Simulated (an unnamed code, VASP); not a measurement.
## MgO: VASP beside the unnamed code

```
Mg O
1.0
     0.00000    2.14839    2.14839
     2.14839    0.00000    2.14839
     2.14839    2.14839    0.00000
Mg O
1 1
Cartesian
  0.0000 0.0000 0.0000
  2.1484 2.1484 2.1484
```

Alike in both runs: task single point; functional r2SCAN; k mesh 10 × 10 × 10; no spin polarisation.

|  | VASP | unnamed code |
| --- | --- | --- |
| version | VASP 6.6.1 | unnamed code |
| potentials or method | VASP PAW PBE potentials, release 64 (Mg, O), cutoff 660 eV | PAW plane waves |
| occupations | methfessel-paxton of order 1, width 0.0191 eV | cold, width 0.0191 eV |
| valence electrons in the cell | 8 | 16 |

VASP gave:

- gap on the k mesh at the Fermi level (eV): 5.02
- pressure (GPa): -10.9

Q: What did the unnamed code give for the same quantities?

A: gap on the k mesh at the Fermi level (eV): 5.05; pressure (GPa): -9.5.

VASP's potentials were made for PBE, not for r2SCAN. VASP's potentials hold 8 valence electrons a cell and the unnamed code's 16, so a difference there can come from the potentials and not from the codes.
